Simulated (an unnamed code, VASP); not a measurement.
**InH2: VASP beside the unnamed code**

```
In H
1.0
     3.46952    0.00000    0.00000
    -1.73476    3.00469    0.00000
     0.00000    0.00000    4.14386
In H
1 2
Direct
  0.00000 0.00000 0.00000
  0.33333 0.66667 0.21002
  0.66667 0.33333 0.78998
```

Change from the starting cell: species swapped into the SnSe2 type (P-3m1, No. 164).

Alike in both runs: task relaxation of cell and atoms; functional PBE; k mesh 18 × 18 × 12; occupations gaussian, width 0.1 eV; no spin polarisation.

```csv
,VASP,unnamed code
version,VASP 6.6.1,unnamed code
potentials or method,"VASP PAW PBE potentials, release 64 (In_d, H)","scalar-relativistic, plane waves, PAW"
plane-wave cutoff (eV),600,420
valence electrons in the cell,15,15
```

```csv
,VASP,unnamed code,unnamed code less VASP
"gap on the k mesh at the Fermi level, each at its own relaxed structure (eV)",none,none,-
relaxed volume (Å³/atom),14.18,13.99,-0.194
relaxed length of the cell vector where the two differ most in proportion (Å),4.093,4.029,-0.0634
```

A gap of «none» marks a metal or a gap that the smearing closes.

Run times:

- unnamed code: 174 s of wall time on 1 thread of an Arm Neoverse N1, started by `dft run input.yaml --threads 1 --pin off --max-ram 2560MiB --backend cpu --events-out ev --progress --plain --runs-dir out`.

Each run was timed once on a shared host, so it is rough. The unnamed code's time covers its whole relaxation, of 8 steps. The unnamed code was a development build. These times show the scale of the cost.
